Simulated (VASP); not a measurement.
Sr:

```
Sr
1.0
    -2.81000    2.86000    1.52500
     2.81000   -2.86000    1.52500
     2.81000    2.86000   -1.52500
Sr
2
Direct
  0.37500 0.12500 0.25000
  0.62500 0.87500 0.75000
```

Base run:

```yaml
Program: VASP 6.6.1
Functional: PBEsol
Potentials_or_basis: VASP PAW PBE potentials, release 64 (Sr_sv)
Cutoff: 500 eV
k_mesh: 10 × 10 × 10
Occupations: methfessel-paxton, width 0.1 eV
Spin: no spin polarisation
```

Its results: band gap on the k mesh zero (bands 10 and 11 overlap by 1.31 eV); pressure 25.2 GPa; largest force 0.010 eV/Å.

Q: The run is repeated on the same cell with these changes: functional from PBEsol to RPBE. What comes out?

A: Band gap on the k mesh zero (bands 10 and 11 overlap by 1.37 eV); pressure 30.9 GPa; largest force 0.015 eV/Å.

RPBE binds less tightly than PBEsol, so the same cell stands under more pressure.

Caveats: the cell stands under pressure; the PAW data sets were made with another functional, which shifts forces and pressure a little.

Wall time of the runs with 2 atoms in the input: RPBE single point, 44 s; PBEsol single point, 48 s. They ran on one MPI rank of Intel Xeon 6975P-C (Granite Rapids). Launch command: `mpirun -np 1 vasp_std > vasp.out`. Each time covers all that its run computed. The hosts were shared, so the times are rough.
